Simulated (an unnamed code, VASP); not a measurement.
MgSe in VASP and in the unnamed code

```
Mg Se
1.0
     4.13529    0.00000    0.00000
    -2.06765    3.58127    0.00000
     0.00000    0.00000    6.67756
Mg Se
2 2
Direct
  0.66667 0.33333 0.49831
  0.33333 0.66667 0.99831
  0.66667 0.33333 0.87669
  0.33333 0.66667 0.37669
```

Change from the starting cell: volume scaled by 0.94.

Alike in both runs: task single point; functional PBE; k mesh 7 × 7 × 4; occupations fermi-dirac, width 0.01 eV; no spin polarisation.

|  | VASP | unnamed code |
| --- | --- | --- |
| version | VASP 6.6.1 | unnamed code |
| potentials or method | VASP PAW PBE potentials, release 64 (Mg, Se), cutoff 600 eV | all-electron LAPW, scalar-relativistic |

|  | VASP | unnamed code | unnamed code less VASP |
| --- | --- | --- | --- |
| gap on the k mesh at the Fermi level (eV) | 2.94 | 2.94 | +0.001 |
| pressure (GPa) | 4.6 | 4.6 | +0.02 |
| traceless stress, the component that is largest in VASP (GPa) | -0.05 | -0.06 | -0.004 |
| rms of the force components (eV/Å) | 0.010 | 0.010 | 0.0000 |

Atom by atom the forces differ by 0.000 eV/Å (rms over components). The unnamed code ran all-electron here, and VASP with PAW potentials.

How long it took:

- unnamed code: 47 s of wall time on 1 thread of an Arm Neoverse V2, started by `dft run input.yaml --threads 1 --pin off --max-ram 6144MiB --backend cpu --events-out ev --progress --plain --runs-dir out`.

Each run was timed once on a shared host, so it is rough. A run may also have computed things that aren't shown. The unnamed code was a development build.
